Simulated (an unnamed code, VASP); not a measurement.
## In: VASP beside the unnamed code

```xyz
2
Lattice="0.0000 3.2318 3.2318 3.2318 0.0000 3.2318 3.2318 3.2318 0.0000" Properties=species:S:1:pos:R:3 pbc="T T T"
In    0.8080    0.8080    0.8080
In    5.6557    5.6557    5.6557
```

Alike in both runs: task single point; functional LDA; k mesh 10 × 10 × 10; occupations fermi-dirac, width 0.1 eV; no spin polarisation.

|  | VASP | unnamed code |
| --- | --- | --- |
| version | VASP 6.6.1 | unnamed code |
| potentials or method | VASP PAW LDA potentials, release 64 (In_d), cutoff 520 eV | plane waves (420 eV) with PAW, scalar-relativistic |
| valence electrons in the cell | 26 | 26 |

|  | VASP | unnamed code | unnamed code less VASP |
| --- | --- | --- | --- |
| pressure (GPa) | 0.1 | 0.0 | -0.03 |

LDA's correlation is that of Perdew and Zunger in VASP and of Perdew and Wang (1992) in the unnamed code.
